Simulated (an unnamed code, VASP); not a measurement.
Ag in VASP and in the unnamed code

```xyz
3
Lattice="1.4678 0.8475 7.1811 -1.4678 0.8475 7.1811 0.0000 -1.6949 7.1811" Properties=species:S:1:pos:R:3 pbc="T T T"
Ag    0.0000    0.0000    0.0000
Ag    0.0000    0.0000   16.7545
Ag    0.0000    0.0000    4.7887
```

Alike in both runs: functional PBE; k mesh 18 × 18 × 18; occupations gaussian, width 0.1 eV; no spin polarisation.

The unnamed code relaxed the structure, and its values are those at the end. VASP's run is a single point on that final structure, the one shown.

|  | VASP | unnamed code |
| --- | --- | --- |
| version | VASP 6.6.1 | unnamed code |
| potentials or method | VASP PAW PBE potentials, release 64 (Ag) | scalar-relativistic, plane waves, PAW |
| plane-wave cutoff (eV) | 520 | 420 |
| valence electrons in the cell | 33 | 57 |

|  | VASP | unnamed code | unnamed code less VASP |
| --- | --- | --- | --- |
| gap on the k mesh at the Fermi level (eV) | none | none | - |
| pressure (GPa) | 0.0 | 0.0 | +0.05 |

A gap of «none» marks a metal or a gap that the smearing closes. The functional is the same, so the differences come from potentials, cutoffs and numerics. VASP's potentials hold 33 valence electrons a cell and the unnamed code's 57, so a difference there can come from the potentials and not from the codes.
